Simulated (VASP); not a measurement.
Set up this calculation in VASP 6.6.1, as the native input.

| Item | Value |
| --- | --- |
| Task | single point |
| Functional | LDA |
| Potentials or basis | VASP PAW LDA potentials, release 64 (Ta_pv, Si) |
| Cutoff | 520 eV |
| k mesh | 10 × 10 × 10 |
| Occupations | fermi-dirac, width 0.15 eV |
| Spin | no spin polarisation |
| Dipole correction | no |
| Further INCAR settings | ALGO = Fast; EDIFF = 1e-07; NBANDS = 35 |

The structure of Ta2Si lies in POSCAR:

```
Ta2Si
1.0
   -3.0661036304      3.0661036304      2.5231858616
    3.0661036304     -3.0661036304      2.5231858616
    3.0661036304      3.0661036304     -2.5231858616
Ta Si
4 2
Direct
    0.6626519279      0.8373480721      0.5000000000
    0.8373480721      0.3373480721      0.1746961442
    0.3373480721      0.1626519279      0.5000000000
    0.1626519279      0.6626519279      0.8253038558
    0.2500000000      0.2500000000      0.0000000000
    0.7500000000      0.7500000000      0.0000000000
```

These files were run (other wordings do the same):

INCAR

```
  PREC = Accurate
  ENCUT = 520
  EDIFF = 1E-7
  ISMEAR = -1
  SIGMA = 0.15
  LREAL = F
  LASPH = T
  NELM = 100
  ALGO = Fast
  ISIF = 2
  LWAVE = F
  LCHARG = F
  GGA = CA
  NBANDS = 35
```

KPOINTS

```
Automatic mesh
0
Gamma
  10 10 10
```

Potentials or basis: VASP PAW LDA potentials, release 64 (Ta_pv, Si).

Command:

```console
$ cat potpaw_LDA.64/Ta_pv/POTCAR potpaw_LDA.64/Si/POTCAR > POTCAR
$ mpirun -np 1 vasp_std > vasp.out
```

Results of the run:

| Property | Result |
| --- | --- |
| Pressure | -3.6 GPa |
| Largest force | 0.006 eV/Å |
| Band gap on the k mesh | zero (bands 26 and 27 overlap by 0.72 eV) |

Caveat: the cell stands under tension; spin-orbit coupling is left out, which moves the levels of the heavy elements.

Wall time 5.2 min on 1 thread of Intel(R) Xeon(R) 6975P-C (Granite Rapids) (shared host), peak memory 0.39 GiB.
